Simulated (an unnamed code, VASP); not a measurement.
**LaTiH3: VASP beside the unnamed code**

File INCAR:

```
PREC = Accurate
ENCUT = 600
EDIFF = 1E-7
ISMEAR = 0
SIGMA = 0.1
LREAL = F
LASPH = T
NELM = 100
ALGO = Normal
ISIF = 3
LWAVE = F
LCHARG = F
GGA = PE
IBRION = 2
NSW = 90
EDIFFG = -0.04
```

KPOINTS

```
regular mesh
0
Gamma
  4 4 4
```

Contents of POSCAR:

```
LaTiH3
1.0
    4.0093084000      0.0000000000      0.0000000000
    0.0000000000      2.8561716200      2.8595660300
    0.0000000000     -2.8561716200      2.8595660300
La Ti H
1 1 3
Direct
    0.5000000000      0.5310000200      0.5310000200
    0.0000000000      0.0000000000      0.0000000000
    0.5000000000      0.5180000100      0.0380000000
    0.5000000000      0.0380000000      0.5180000100
    0.0000000000      0.5199999800      0.5199999800
```

Input for the unnamed code:

```yaml
crystal:
  lattice:
    - [4.0093084, 0.0, 0.0]
    - [0.0, 2.85617162, 2.85956603]
    - [0.0, -2.85617162, 2.85956603]
  atoms:
    - { symbol: La, position: [0.5, 0.53100002, 0.53100002] }
    - { symbol: Ti, position: [0.0, 0.0, 0.0] }
    - { symbol: H, position: [0.5, 0.51800001, 0.038] }
    - { symbol: H, position: [0.5, 0.038, 0.51800001] }
    - { symbol: H, position: [0.0, 0.51999998, 0.51999998] }
basis:
  ecutwfc: 420
kpoints:
  mp_grid: { grid: [4, 4, 4] }
hamiltonian:
  xc: pbe
scf:
  occupations: { method: gaussian, width: 0.1 }
  lower_state_search: "off"
output:
  forces: true
  stress: true
  eigenvalues: true
relax:
  adjacent_minimum: "off"
  f_tol: 0.04
  max_steps: 70
  cell: { stress_tol: 0.4 }
```

Change from the starting cell: species swapped into the ZrPbO3 type (Amm2, No. 38).

Alike in both runs: task relaxation of cell and atoms; functional PBE; k mesh 4 × 4 × 4; occupations gaussian, width 0.1 eV; no spin polarisation.

|  | VASP | unnamed code |
| --- | --- | --- |
| version | VASP 6.6.1 | unnamed code |
| potentials or method | VASP PAW PBE potentials, release 64 (La, Ti_sv, H) | scalar-relativistic, plane waves, PAW |
| plane-wave cutoff (eV) | 600 | 420 |
| valence electrons in the cell | 26 | 26 |

The unnamed code gave:

- gap on the k mesh at the Fermi level, each at its own relaxed structure (eV): none
- relaxed volume (Å³/atom): 13.16
- relaxed length of the cell vector where the two differ most in proportion (Å): 3.346

Task: What did VASP give for the same quantities?

Result: gap on the k mesh at the Fermi level, each at its own relaxed structure (eV): none; relaxed volume (Å³/atom): 13.25; relaxed length of the cell vector where the two differ most in proportion (Å): 3.367.

A gap of «none» marks a metal or a gap that the smearing closes.

The k mesh is coarse, so the values compare programs but aren't converged. Neither program's run includes spin-orbit coupling.

Cost of the runs:

- unnamed code: 7.1 min of wall time on 1 thread of an Intel Xeon at 2.5 GHz (Skylake/Cascade Lake), started by `dft run input.yaml --threads 1 --pin off --max-ram 2560MiB --backend cpu --events-out ev --progress --plain --runs-dir out`.

Each run was timed once on a shared host, so it is rough. The unnamed code's time covers its whole relaxation, of 21 steps. The unnamed code was a development build. These times show the scale of the cost.
